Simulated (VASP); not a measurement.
# Cd3SeS2 (P6_3mc) in VASP: further runs, part 2 of 2

VASP 6.6.1. Earlier steps stand in the parts before.

## (3) Single point, PBE

This run uses another cell than the first one, of 27.24 Å³/atom.

INCAR reads:

```
  PREC = Accurate
  ENCUT = 520
  EDIFF = 1E-6
  ISMEAR = 0
  SIGMA = 0.02
  LREAL = F
  LASPH = T
  NELM = 60
  ALGO = Normal
  ISIF = 2
  LWAVE = F
  LCHARG = T
  GGA = PE
  LELF = T
  LVHAR = T
  NBANDS = 66
```

KPOINTS reads:

```
Automatic mesh
0
Gamma
  6 6 2
```

POSCAR reads:

```
Cd3SeS2
1.0
    4.2568022574      0.0000000000      0.0000000000
   -2.1284011287      3.6864988938      0.0000000000
    0.0000000000      0.0000000000     20.8274429974
Cd Se S
6 2 4
Direct
    0.6666666667      0.3333333333      0.4950907288
    0.6666666667      0.3333333333      0.1713749554
    0.3333333333      0.6666666667      0.3331419209
    0.3333333333      0.6666666667      0.9950907288
    0.6666666667      0.3333333333      0.8331419209
    0.3333333333      0.6666666667      0.6713749554
    0.6666666667      0.3333333333      0.6240542501
    0.3333333333      0.6666666667      0.1240542501
    0.6666666667      0.3333333333      0.2946615761
    0.3333333333      0.6666666667      0.4566765687
    0.6666666667      0.3333333333      0.9566765687
    0.3333333333      0.6666666667      0.7946615761
```

Potentials or basis: VASP PAW PBE potentials, release 64 (Cd, Se, S).

Started as:

```console
$ cat potpaw_PBE.64/Cd/POTCAR potpaw_PBE.64/Se/POTCAR potpaw_PBE.64/S/POTCAR > POTCAR
$ mpirun -np 1 vasp_std > vasp.out
```

OUTCAR:

```text
PREC = Accurate
   ENCUT = 520
   EDIFF = 1E-6
   ISMEAR = 0
   LREAL = F
   LASPH = T
   NELM = 60
   ISIF = 2
   GGA = PE

 ion  position               nearest neighbor table
   1  0.667  0.333  0.495-  10 2.58  10 2.58  10 2.58   7 2.69
   2  0.667  0.333  0.171-   9 2.57   8 2.65   8 2.65   8 2.65
   3  0.333  0.667  0.333-  10 2.57   9 2.59   9 2.59   9 2.59
   4  0.333  0.667  0.995-  11 2.58  11 2.58  11 2.58   8 2.69
   5  0.667  0.333  0.833-  11 2.57  12 2.59  12 2.59  12 2.59
   6  0.333  0.667  0.671-  12 2.57   7 2.65   7 2.65   7 2.65
   7  0.667  0.333  0.624-   6 2.65   6 2.65   6 2.65   1 2.69
   8  0.333  0.667  0.124-   2 2.65   2 2.65   2 2.65   4 2.69
   9  0.667  0.333  0.295-   2 2.57   3 2.59   3 2.59   3 2.59
  10  0.333  0.667  0.457-   3 2.57   1 2.58   1 2.58   1 2.58
  11  0.667  0.333  0.957-   5 2.57   4 2.58   4 2.58   4 2.58
  12  0.333  0.667  0.795-   6 2.57   5 2.59   5 2.59   5 2.59

  LATTYP: Found a hexagonal cell.
 ALAT       =     4.2568022574
 C/A-ratio  =     4.8927438340

  Lattice vectors:

 A1 = (   4.2568022574,   0.0000000000,   0.0000000000)
 A2 = (  -2.1284011287,   3.6864988938,   0.0000000000)
 A3 = (   0.0000000000,   0.0000000000,  20.8274429974)

Analysis of symmetry for initial positions (statically):
=====================================================================
 Subroutine PRICEL returns:
 Original cell was already a primitive cell.

 Routine SETGRP: Setting up the symmetry group for a
 hexagonal supercell.

 Subroutine GETGRP returns: Found 12 space group operations
 (whereof  6 operations were pure point group operations)
 out of a pool of 24 trial point group operations.

The static configuration has the point symmetry C_3v.
 The point group associated with its full space group is C_6v.

Analysis of symmetry for dynamics (positions and initial velocities):
=====================================================================
 Subroutine PRICEL returns:
[... 150 lines left out ...]
 non-spin polarized calculation
 Gauss-broadening in eV      SIGMA  =   0.02
  energy-cutoff  :      520.00
  volume of cell :      326.84
 maximum number of plane-waves:      8886
 NGX is ok and might be reduce to    32

 number of electron     108.0000000 magnetization

 Free energy of the ion-electron system (eV)
  ---------------------------------------------------
  ext. energy  EPLUGINS =         0.00000000
  ---------------------------------------------------
  free energy    TOTEN  =       -35.50495449 eV

  energy without entropy =      -35.50495449  energy(sigma->0) =      -35.50495449

 E-fermi :   1.0847     XC(G=0):  -8.8218

 val. band max:        0.9440242338   @ k =   0.0000   0.0000   0.0000
 cond. band min:       1.6697454940   @ k =   0.0000   0.0000   0.0000
 fundamental gap:      0.7257212602
 Fermi energy:         1.0846987128

 k-point     1 :       0.0000    0.0000    0.0000
  band No.  band energies     occupation
      1     -11.3840      2.00000
      2     -11.3007      2.00000
      3     -11.2794      2.00000
      4     -11.1191      2.00000
      5     -11.0884      2.00000
      6     -11.0129      2.00000
[... 955 lines left out ...]
     65       6.9615      0.00000
     66       6.9615      0.00000

------------------------ aborting loop because EDIFF is reached ----------------------------------------

  FORCE on cell =-STRESS in cart. coord.  units (eV):
  Direction    XX          YY          ZZ          XY          YZ          ZX
  --------------------------------------------------------------------------------------
  -------------------------------------------------------------------------------------
  Total        0.5380864      0.5380864      0.5429490      0.0000000      0.0000000      0.0000000
  in kB        2.6377224      2.6377224      2.6615588      0.0000000      0.0000000      0.0000000
  external PRESSURE =       2.6456679 kB  Pullay stress =       0.0000000 kB

 VOLUME and BASIS-vectors are now :
 -----------------------------------------------------------------------------
  energy-cutoff  :      520.00
  volume of cell :      326.84
      direct lattice vectors                 reciprocal lattice vectors
     4.256802257  0.000000000  0.000000000     0.234918124  0.135630042  0.000000000
    -2.128401129  3.686498894  0.000000000     0.000000000  0.271260084  0.000000000
     0.000000000  0.000000000 20.827442997     0.000000000  0.000000000  0.048013575

 POSITION                                       TOTAL-FORCE (eV/Angst)
 -----------------------------------------------------------------------------------
      2.12840      1.22883     10.31147        -0.000000      0.000000      0.002343
      2.12840      1.22883      3.56930        -0.000000     -0.000000     -0.002818
     -0.00000      2.45767      6.93849         0.000000     -0.000000     -0.003812
     -0.00000      2.45767     20.72520         0.000000     -0.000000      0.002343
      2.12840      1.22883     17.35222        -0.000000     -0.000000     -0.003812
     -0.00000      2.45767     13.98302        -0.000000      0.000000     -0.002818
      2.12840      1.22883     12.99745        -0.000000      0.000000     -0.000803
     -0.00000      2.45767      2.58373         0.000000     -0.000000     -0.000803
      2.12840      1.22883      6.13705         0.000000     -0.000000     -0.000452
     -0.00000      2.45767      9.51141        -0.000000     -0.000000      0.005542
      2.12840      1.22883     19.92513         0.000000      0.000000      0.005542
     -0.00000      2.45767     16.55077        -0.000000     -0.000000     -0.000452
 -----------------------------------------------------------------------------------
    total drift:                               -0.000000      0.000000      0.002563

  FREE ENERGIE OF THE ION-ELECTRON SYSTEM (eV)
  ---------------------------------------------------
  free  energy   TOTEN  =       -35.5049544853 eV

  energy  without entropy=      -35.5049544853  energy(sigma->0) =      -35.50495449
```

stdout:

```text
POSCAR found type information on POSCAR CdSeS
 POSCAR found :  3 types and      12 ions
 scaLAPACK will be used
 LDA part: xc-table for (Slater+PW92), standard interpolation
 POSCAR, INCAR and KPOINTS ok, starting setup
 FFT: planning ... GRIDC
 FFT: planning ... GRID_SOFT
 FFT: planning ... GRID
 WAVECAR not read
 entering main loop
```

Run time: 6.1 min. Hardware: 1 thread of Intel Xeon 8481C, shared host; peak memory 0.55 GiB.

What came out:

```
Free energy            : -35.5050 eV
Pressure               : 0.3 GPa
Largest force          : 0.006 eV/Å
Band gap on the k mesh : 0.73 eV
```

Forces on the atoms (eV/Å):
```
Cd   0.000  0.000  0.002
Cd   0.000  0.000 -0.003
Cd   0.000  0.000 -0.004
Cd   0.000  0.000  0.002
Cd   0.000  0.000 -0.004
Cd   0.000  0.000 -0.003
Se   0.000  0.000 -0.001
Se   0.000  0.000 -0.001
S    0.000  0.000  0.000
S    0.000  0.000  0.006
S    0.000  0.000  0.006
S    0.000  0.000  0.000
```

Caveat: semilocal functionals underestimate gaps, and a narrow one can read as zero.
